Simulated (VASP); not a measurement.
# B2Pd3Pt (P3m1) in VASP: relaxation of cell and atoms with PBE

Aim: the relaxation of cell and atoms of B2Pd3Pt with PBE.

Everything below comes from runs of VASP 6.6.1. Logs are shortened: lines on timing, memory, paths and dates and some standing lists are left out, and cuts for length are marked.

## (1) The cell of the first run

Symmetry: P3m1, No. 156, trigonal system. The conventional cell has a = 2.900 Å, b = 2.900 Å, c = 10.000 Å, α = 90.00°, β = 90.00°, γ = 120.00°. B (site symmetry 3m) has 3 B at 1.67 Å within 2.2 Å. B (site symmetry 3m) has 3 B at 1.67 Å within 2.2 Å. Pd (site symmetry 3m) has 6 B at 2.35 Å and 9 Pd at 2.79 to 2.90 Å within 3.1 Å. Within 3.1 Å of Pd (site symmetry 3m) lie 6 B at 2.35 Å and 3 Pt at 2.79 Å and 6 Pd at 2.90 Å. Pd (site symmetry 3m) has 9 Pd at 2.79 to 2.90 Å and 3 Pt at 2.80 Å within 3.7 Å. Pt (site symmetry 3m) has 6 Pd at 2.79 to 2.80 Å and 6 Pt at 2.90 Å within 3.7 Å.

## (2) Relaxation of cell and atoms, PBE

INCAR

```
SYSTEM = B2Pd3Pt
PREC = Accurate
ENCUT = 500
EDIFF = 1E-7
ISMEAR = 0
SIGMA = 0.2
LREAL = .False.
LASPH = .True.
NELM = 120
ALGO = Normal
ISIF = 3
LWAVE = .False.
LCHARG = .False.
GGA = PE
IBRION = 2
NSW = 36
EDIFFG = -0.08
GGA_COMPAT = .False.
NELMIN = 4
```

KPOINTS

```
regular mesh
0
Gamma
  6 6 2
  0 0 0
```

POSCAR

```
B2Pd3Pt
1.0
    2.9000000000      0.0000000000      0.0000000000
   -1.4500000000      2.5114736700      0.0000000000
    0.0000000000      0.0000000000     10.0000000000
B Pd Pt
2 3 1
Direct
    0.6666666700      0.3333333300      0.0000000000
    0.0000000000      0.0000000000      0.0000000000
    0.3333333300      0.6666666700      0.1650000000
    0.3333333300      0.6666666700      0.8350000000
    0.6666666700      0.3333333300      0.3880000000
    0.0000000000      0.0000000000      0.6120000000
```

Potentials or basis: VASP PAW PBE potentials, release 64 (B, Pd, Pt).

The run is started by

```console
$ cat potpaw_PBE.64/B/POTCAR potpaw_PBE.64/Pd/POTCAR potpaw_PBE.64/Pt/POTCAR > POTCAR
$ mpirun -np 1 vasp_std > vasp.out
```

OUTCAR:

```text
SYSTEM = B2Pd3Pt
   PREC = Accurate
   ENCUT = 500
   EDIFF = 1E-7
   ISMEAR = 0
   LREAL = .False.
   LASPH = .True.
   NELM = 120
   ISIF = 3
   GGA = PE
   IBRION = 2
   NSW = 36
   EDIFFG = -0.08
   NELMIN = 4

 ion  position               nearest neighbor table
   1  0.667  0.333  0.000-   2 1.67   2 1.67   2 1.67   4 2.35   3 2.35   4 2.35   3 2.35   4 2.35
                             3 2.35
   2  0.000  0.000  0.000-   1 1.67   1 1.67   1 1.67   4 2.35   3 2.35   3 2.35   4 2.35   3 2.35
                             4 2.35
   3  0.333  0.667  0.165-   1 2.35   2 2.35   1 2.35   2 2.35   2 2.35   1 2.35   5 2.79   5 2.79
                             5 2.79   4 3.30
   4  0.333  0.667  0.835-   1 2.35   2 2.35   1 2.35   2 2.35   2 2.35   1 2.35   6 2.79   6 2.79
                             6 2.79   3 3.30
   5  0.667  0.333  0.388-   3 2.79   3 2.79   3 2.79   6 2.80   6 2.80   6 2.80
   6  0.000  0.000  0.612-   4 2.79   4 2.79   4 2.79   5 2.80   5 2.80   5 2.80

  LATTYP: Found a hexagonal cell.
 ALAT       =     2.9000000000
 C/A-ratio  =     3.4482758621

  Lattice vectors:

 A1 = (   2.9000000000,   0.0000000000,   0.0000000000)
 A2 = (  -1.4500000000,   2.5114736700,   0.0000000000)
 A3 = (   0.0000000000,   0.0000000000,  10.0000000000)

Analysis of symmetry for initial positions (statically):
=====================================================================
 Subroutine PRICEL returns:
 Original cell was already a primitive cell.

 Routine SETGRP: Setting up the symmetry group for a
 hexagonal supercell.

 Subroutine GETGRP returns: Found  6 space group operations
 (whereof  6 operations were pure point group operations)
 out of a pool of 24 trial point group operations.

The static configuration has the point symmetry C_3v.

Analysis of symmetry for dynamics (positions and initial velocities):
=====================================================================
 Subroutine PRICEL returns:
 Original cell was already a primitive cell.

 Routine SETGRP: Setting up the symmetry group for a
 hexagonal supercell.

 Subroutine GETGRP returns: Found  6 space group operations
 (whereof  6 operations were pure point group operations)
 out of a pool of 24 trial point group operations.

The dynamic configuration has the point symmetry C_3v.

 Subroutine INISYM returns: Found  6 space group operations
 (whereof  6 operations are pure point group operations),
 and found     1 'primitive' translations

----------------------------------------------------------------------------------------

                                     Primitive cell

  volume of cell :      72.8327

  direct lattice vectors                    reciprocal lattice vectors
     2.900000000  0.000000000  0.000000000     0.344827586  0.199086300  0.000000000
    -1.450000000  2.511473670  0.000000000     0.000000000  0.398172600  0.000000000
     0.000000000  0.000000000 10.000000000     0.000000000  0.000000000  0.100000000

  length of vectors
     2.900000000  2.899999999 10.000000000     0.398172599  0.398172600  0.100000000

  position of ions in fractional coordinates (direct lattice)
     0.666666670  0.333333330  0.000000000
     0.000000000  0.000000000  0.000000000
     0.333333330  0.666666670  0.165000000
     0.333333330  0.666666670  0.835000000
     0.666666670  0.333333330  0.388000000
     0.000000000  0.000000000  0.612000000

  ion indices of the primitive-cell ions
   primitive index   ion index
                 1           1
                 2           2
                 3           3
                 4           4
                 5           5
                 6           6

----------------------------------------------------------------------------------------

 KPOINTS: regular mesh

Automatic generation of k-mesh.
 Grid dimensions read from file:
 generate k-points for:    6    6    2

 Generating k-lattice:

  Cartesian coordinates                     Fractional coordinates (reciprocal lattice)
     0.057471264  0.033181050  0.000000000     0.166666667  0.000000000  0.000000000
     0.000000000  0.066362100  0.000000000     0.000000000  0.166666667  0.000000000
     0.000000000  0.000000000  0.050000000     0.000000000  0.000000000  0.500000000

  Length of vectors
     0.066362100  0.066362100  0.050000000

  Shift w.r.t. Gamma in fractional coordinates (k-lattice)
     0.000000000  0.000000000  0.000000000

 Subroutine IBZKPT returns following result:
 ===========================================

 Found     14 irreducible k-points:

 Following reciprocal coordinates:
            Coordinates               Weight
  0.000000  0.000000  0.000000      1.000000
  0.166667 -0.000000  0.000000      6.000000
  0.333333  0.000000  0.000000      6.000000
  0.500000  0.000000  0.000000      3.000000
  0.166667  0.166667  0.000000      6.000000
  0.333333  0.166667  0.000000     12.000000
  0.333333  0.333333  0.000000      2.000000
  0.000000  0.000000  0.500000      1.000000
  0.166667 -0.000000  0.500000      6.000000
  0.333333  0.000000  0.500000      6.000000
  0.500000  0.000000  0.500000      3.000000
  0.166667  0.166667  0.500000      6.000000
  0.333333  0.166667  0.500000     12.000000
  0.333333  0.333333  0.500000      2.000000
   k-points           NKPTS =     14   k-points in BZ     NKDIM =     14   number of bands    NBANDS=     27
   number of dos      NEDOS =    301   number of ions     NIONS =      6
   total plane-waves  NPLWV =  46080
   dimension x,y,z NGX =    24 NGY =   24 NGZ =   80
   dimension x,y,z NGXF=    48 NGYF=   48 NGZF=  160
   ions per type =               2   3   1
   NGX,Y,Z   is equivalent  to a cutoff of  13.76, 13.76, 13.30 a.u.
   NGXF,Y,Z  is equivalent  to a cutoff of  27.52, 27.52, 26.60 a.u.
 SYSTEM =  B2Pd3Pt
   PREC   = accura    normal or accurate (medium, high low for compatibility)
   ISTART =      0    job   : 0-new  1-cont  2-samecut
   ICHARG =      2    charge: 1-file 2-atom 10-const
   ISPIN  =      1    spin polarized calculation?
   LNONCOLLINEAR =      F non collinear calculations
   LSORBIT =      F    spin-orbit coupling
   LASPH  =      T    aspherical Exc in radial PAW
   ENCUT  =  500.0 eV  36.75 Ry    6.06 a.u.   5.29  5.29 18.23*2*pi/ulx,y,z
   NELM   =    120;   NELMIN=  4; NELMDL= -5     # of ELM steps
   EDIFF  = 0.1E-06   stopping-criterion for ELM
   LREAL  =      F    real-space projection
   EDIFFG = -.8E-01   stopping-criterion for IOM
   NSW    =     36    number of steps for IOM
   IBRION =      2    ionic relax: 0-MD 1-quasi-New 2-CG
   NFREE  =      1    steps in history (QN), initial steepest desc. (CG)
   ISIF   =      3    stress and relaxation
   ISYM   =      2    0-nonsym 1-usesym 2-fastsym
   POTIM  = 0.5000    time-step for ionic-motion
   TEBEG  =    0.0;   TEEND  =   0.0 temperature during run
   PSTRESS=    0.0 pullay stress
   NELECT =      46.0000    total number of electrons
   NUPDOWN=      -1.0000    fix difference up-down
   EMIN   =  10.00;   EMAX   =-10.00  energy-range for DOS
   EFERMI =   0.00;   METHOD = LEGACY
   ISMEAR =     0;   SIGMA  =   0.20  broadening in eV -4-tet -1-fermi 0-gaus
   EFERMI_NEDOS =   21; number of points for ismear=-14 and -15
   IALGO  =     38    algorithm
   IMIX   =      4    mixing-type and parameters
     AMIX     =   0.40;   BMIX     =  1.00
     AMIX_MAG =   1.60;   BMIX_MAG =  1.00
  volume/ion in A,a.u.               =      12.14        81.92
  Fermi-wavevector in a.u.,A,eV,Ry     =   1.404598  2.654304 26.842855  1.972894
  Thomas-Fermi vector in A             =   2.527143
   LORBIT       =      0    0 simple, 1 ext, 2 COOP (PROOUT), +10 PAW based schemes
   GGA     = PE    functional components
   LHFCALC =     F    Hartree Fock is set to
   AEXX    =    0.0000 exact exchange contribution
   IVDW    =     0    specifies the selected vdW correction
   LEPSILON=     F    determine dielectric tensor
   LRPA    =     F    only Hartree local field effects (RPA)
 conjugate gradient relaxation of ions
 non-spin polarized calculation
 Gauss-broadening in eV      SIGMA  =   0.20
  energy-cutoff  :      500.00
  volume of cell :       72.83
 maximum number of plane-waves:      1864
 NGX is ok and might be reduce to    24
   NGX = 11   NGY = 11   NGZ = 37

--------------------------------------- Ionic step        1  -------------------------------------------

 number of electron      46.0000007 magnetization

 Free energy of the ion-electron system (eV)
  ---------------------------------------------------
  ext. energy  EPLUGINS =         0.00000000
  ---------------------------------------------------
  free energy    TOTEN  =       -34.29648745 eV

  energy without entropy =      -34.15176932  energy(sigma->0) =      -34.22412839

------------------------ aborting loop because EDIFF is reached ----------------------------------------

  FORCE on cell =-STRESS in cart. coord.  units (eV):
  Direction    XX          YY          ZZ          XY          YZ          ZX
  --------------------------------------------------------------------------------------
  -------------------------------------------------------------------------------------
  Total        4.4032178      4.4032178      3.4722160      0.0000000      0.0000000      0.0000000
  in kB       96.8621544     96.8621544     76.3819405      0.0000000      0.0000000      0.0000000
  external PRESSURE =      90.0354164 kB  Pullay stress =       0.0000000 kB
[... 101 lines left out ...]
  FREE ENERGIE OF THE ION-ELECTRON SYSTEM (eV)
  ---------------------------------------------------
  free  energy   TOTEN  =       -34.3990271142 eV

  energy  without entropy=      -34.2521119024  energy(sigma->0) =      -34.32556951

[... ionic steps 4 to 10 ...]

--------------------------------------- Ionic step       11  -------------------------------------------

 number of electron      46.0000014 magnetization

------------------------ aborting loop because EDIFF is reached ----------------------------------------

  FORCE on cell =-STRESS in cart. coord.  units (eV):
  Direction    XX          YY          ZZ          XY          YZ          ZX
  --------------------------------------------------------------------------------------
  -------------------------------------------------------------------------------------
  Total        0.1327122      0.1327122      0.2825869     -0.0000000      0.0000000      0.0000000
  in kB        2.8154461      2.8154461      5.9949914     -0.0000000      0.0000000      0.0000000
  external PRESSURE =       3.8752945 kB  Pullay stress =       0.0000000 kB
[... 65 lines left out ...]
  energy  without entropy=      -34.2998282087  energy(sigma->0) =      -34.36553802

--------------------------------------- Ionic step       13  -------------------------------------------

 number of electron      46.0000012 magnetization

 Free energy of the ion-electron system (eV)
  ---------------------------------------------------
  ext. energy  EPLUGINS =         0.00000000
  ---------------------------------------------------
  free energy    TOTEN  =       -34.43248387 eV

  energy without entropy =      -34.30514415  energy(sigma->0) =      -34.36881401

 E-fermi :   9.0748     XC(G=0): -12.8251

 val. band max:        9.0598552908   @ k =   0.1667  -0.0000   0.0000
 cond. band min:       9.0794669769   @ k =   0.0000   0.0000   0.5000
 fundamental gap:      0.0196116861
 Fermi energy:         9.0747959355

 k-point     1 :       0.0000    0.0000    0.0000
  band No.  band energies     occupation
      1      -4.1606      2.00000
      2       1.3924      2.00000
      3       1.9636      2.00000
      4       3.9038      2.00000
      5       4.2591      2.00000
      6       5.4409      2.00000
[... 442 lines left out ...]
  FREE ENERGIE OF THE ION-ELECTRON SYSTEM (eV)
  ---------------------------------------------------
  free  energy   TOTEN  =       -34.4324838713 eV

  energy  without entropy=      -34.3051441481  energy(sigma->0) =      -34.36881401

 reached required accuracy - stopping structural energy minimisation
```

Wall time 8.3 min (1 thread of Intel Xeon 8481C, shared host); peak memory 0.23 GiB.

What came out:

```
Free energy                           : -34.4325 eV
Relaxed volume                        : 12.62 Å³/atom
Relaxed cell                          : a = 2.931 Å, b = 2.931 Å, c = 10.172 Å, α = 90.00°, β = 90.00°, γ = 120.00°
Space group after relaxing (to 0.1 Å) : P3m1 (No. 156)
Energy gained by relaxing             : 22.7 meV/atom
Ionic steps                           : 13
Pressure after relaxing               : -0.2 GPa
Largest force after relaxing          : 0.037 eV/Å
Band gap on the k mesh                : zero (bands 23 and 24 overlap by 0.90 eV)
```

Forces on the atoms (eV/Å):
```
B    0.000  0.000 -0.019
B    0.000  0.000  0.013
Pd   0.000  0.000 -0.035
Pd   0.000  0.000  0.017
Pd   0.000  0.000 -0.013
Pt   0.000  0.000  0.037
```

Stress tensor (GPa, compression positive):
```
-0.11  0.00  0.00
 0.00 -0.11  0.00
 0.00  0.00 -0.41
```

Step by step:
```csv
step,energy change (eV),largest force (eV/Å),pressure (GPa),volume (Å³)
1,0.0000,0.6762,9.00,72.83
2,0.0175,0.1641,-9.09,80.26
3,-0.1025,0.3111,-0.66,76.25
4,-0.1025,0.3165,-0.48,76.18
5,-0.1146,0.1886,-0.22,75.99
6,-0.1235,0.1426,0.40,75.61
7,-0.1276,0.1093,-0.49,75.94
8,-0.1281,0.0936,-0.97,76.12
9,-0.1309,0.0937,-0.51,75.92
10,-0.1330,0.1554,0.26,75.57
11,-0.1330,0.1650,0.39,75.52
12,-0.1348,0.1186,0.17,75.59
13,-0.1360,0.0366,-0.21,75.70
```

Final structure:
```
CELL_PARAMETERS angstrom
2.93143 0.00000 0.00000
-1.46572 2.53869 0.00000
0.00000 0.00000 10.17199
ATOMIC_POSITIONS crystal
B 0.66667 0.33333 0.99112
B 0.00000 0.00000 0.00983
Pd 0.33333 0.66667 0.17160
Pd 0.33333 0.66667 0.82876
Pd 0.66667 0.33333 0.38949
Pt 0.00000 0.00000 0.60920
```

Caveat: the k points lie up to 0.41 Å⁻¹ apart in the final cell, too coarse for converged energies and pressures of a metal; spin-orbit coupling is left out, which moves the levels of the heavy elements; the relaxation stopped at a loose force limit of 0.08 eV/Å, so its end isn't a converged minimum.
